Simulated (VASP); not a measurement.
Input of a VASP 6.6.1 run:

The input INCAR:

```
SYSTEM = ZnO
ALGO = Normal ; EDIFF = 1E-6
ENCUT = 1340 ; GGA_COMPAT = .False.
ISIF = 2 ; ISMEAR = 0
LASPH = .True. ; LCHARG = .False.
LREAL = .False. ; LWAVE = .False.
NBANDS = 26 ; NELM = 120
PREC = Accurate ; SIGMA = 0.05
```

KPOINTS

```
k-points
0
Gamma
  12 12 6
  0 0 0
```

Contents of POSCAR:

```
ZnO
1.0
    3.2308276147      0.0000000000      0.0000000000
   -1.6154138073      2.7979787896      0.0000000000
    0.0000000000      0.0000000000      5.0148906235
Zn O
2 2
Direct
    0.3333333333      0.6666666667      0.0018514197
    0.6666666667      0.3333333333      0.5018514197
    0.3333333333      0.6666666667      0.3802485803
    0.6666666667      0.3333333333      0.8802485803
```

Potentials or basis: VASP PAW LDA potentials, release 64 (Zn, O_h).

Launch:

```bash
$ cat potpaw_LDA.64/Zn/POTCAR potpaw_LDA.64/O_h/POTCAR > POTCAR
$ mpirun -np 1 vasp_std > vasp.out
```

Problem. Predict the band gap on the k mesh.

Solution. 0.87 eV.

Problem. What does it give for the pressure?

Solution. 1.5 GPa.

Problem. What does it give for the largest force?

Solution. 0.491 eV/Å.

Forces on the atoms (eV/Å):
```
Zn   0.000  0.000 -0.491
Zn   0.000  0.000 -0.491
O    0.000  0.000  0.491
O    0.000  0.000  0.491
```

Caveat: the stress differs along the axes, from -2 to 9 GPa.

The LDA single point behind this (4 atoms in its input) took 3.5 min of wall time on one MPI rank of Intel Xeon Platinum 8488C (Sapphire Rapids). The host was shared with other jobs, which can slow a run.
